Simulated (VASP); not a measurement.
NaSi31C31 (a cell with a defect), 63 atoms in the cell. The cell holds a defect, 63 atoms: a = 8.714 Å, b = 8.714 Å, c = 8.714 Å, α = 90.00°, β = 90.00°, γ = 90.00°. 

```yaml
Program: VASP 6.6.1
Task: single point
Functional: PBEsol
Potentials_or_basis: VASP PAW PBE potentials, release 64 (Si, Na_pv, C)
Cutoff: 520 eV
k_mesh: 1 × 1 × 1, shifted
Occupations: fermi-dirac, width 0.05 eV
Spin: collinear spin
Dipole_correction: no
Further_INCAR_settings: LREAL = Auto; ALGO = Normal; EDIFF = 1e-06; NBANDS = 168; ISYM = 0
```

Potentials or basis: VASP PAW PBE potentials, release 64 (Si, Na_pv, C).

Launch:

```console
$ cat potpaw_PBE.64/Si/POTCAR potpaw_PBE.64/Na_pv/POTCAR potpaw_PBE.64/C/POTCAR > POTCAR
$ mpirun -np 1 vasp_std > vasp.out
```

Hardware: 1 thread of Intel Xeon 8259CL (shared host).

Problem. How long does it take, and how much memory?

Solution. Run time: 62 min on 1 thread of Intel Xeon 8259CL (shared host), peak memory 1.3 GiB. Counts: scf iterations 28, k points 4.
